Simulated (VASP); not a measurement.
A run of VASP 6.6.1 is set up as follows.

INCAR

```
PREC = Accurate
ENCUT = 520
EDIFF = 1E-6
ISMEAR = 0
SIGMA = 0.15
LREAL = F
LASPH = T
NELM = 100
ALGO = Fast
ISIF = 2
LWAVE = F
LCHARG = T
GGA = PS
LELF = T
LVHAR = T
NBANDS = 14
```

The input KPOINTS:

```
Automatic mesh
0
Gamma
  18 18 10
```

The input POSCAR:

```
Na
1.0
    3.3879506904      0.0000000000      0.0000000000
    0.0000000000      3.3879506904      0.0000000000
    0.0000000000      0.0000000000      6.7759013807
Na
2
Direct
   -0.0807266358     -0.0861548961      0.0000000000
    0.0807266358      0.0861548961      0.5000000000
```

Potentials or basis: VASP PAW PBE potentials, release 64 (Na_pv).

The run is started by

```bash
$ cat potpaw_PBE.64/Na_pv/POTCAR > POTCAR
$ mpirun -np 1 vasp_std > vasp.out
```

(1) What does it give for the band gap on the k mesh?

(2) What does it give for the pressure?

(3) Predict the largest force.

Results:

(1) zero (bands 7 and 8 overlap by 6.06 eV).

(2) -0.1 GPa.

(3) 0.083 eV/Å.

Caveat: the cell differs from its parent crystal (atoms displaced along a vibrational mode); the PAW data sets were made with another functional, which shifts forces and pressure a little.

Run time: the PBEsol single point behind this (2 atoms in its input) needed 5.8 min (wall time) on one MPI rank of Intel Xeon 6975P-C (Granite Rapids). The host was shared, so the time is rough.
